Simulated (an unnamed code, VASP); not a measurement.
## One calculation of Si4S, two programs

```
Si S
1.0
     4.28691    0.00000    0.00000
     0.00000    4.28691    0.00000
     0.00000    0.00000    4.28691
Si S
4 1
Direct
  0.50000 0.50000 0.50000
  0.00000 0.50000 0.50000
  0.50000 0.00000 0.50000
  0.50000 0.50000 0.00000
  0.00000 0.00000 0.00000
```

Alike in both runs: task relaxation of cell and atoms; functional PBE; k mesh 4 × 4 × 4; occupations gaussian, width 0.2 eV; no spin polarisation.

|  | VASP | unnamed code |
| --- | --- | --- |
| version | VASP 6.6.1 | unnamed code |
| potentials or method | VASP PAW PBE potentials, release 64 (Si, S) | scalar-relativistic, plane waves, PAW |
| plane-wave cutoff (eV) | 500 | 420 |
| valence electrons in the cell | 22 | 22 |

|  | VASP | unnamed code | unnamed code less VASP |
| --- | --- | --- | --- |
| gap on the k mesh at the Fermi level, each at its own relaxed structure (eV) | none | none | - |
| relaxed volume (Å³/atom) | 19.68 | 19.61 | -0.074 |
| relaxed length of the cell vector where the two differ most in proportion (Å) | 4.617 | 4.611 | -0.0058 |

A gap of «none» marks a metal or a gap that the smearing closes.

The k mesh is coarse, so the values compare programs but aren't converged. Noted on VASP's run: the volume moved by over 15 %.

Cost of the runs:

- unnamed code: 8 s of wall time on 1 thread of an Intel Xeon at 2.7 GHz, started by `dft run input.yaml --threads 1 --pin off --max-ram 2560MiB --backend cpu --events-out ev --progress --plain --runs-dir out`.

Each run was timed once on a host shared with other jobs, which can slow it. The unnamed code's time covers its whole relaxation, of 5 steps. The unnamed code was a development build. These times show the scale of the cost.
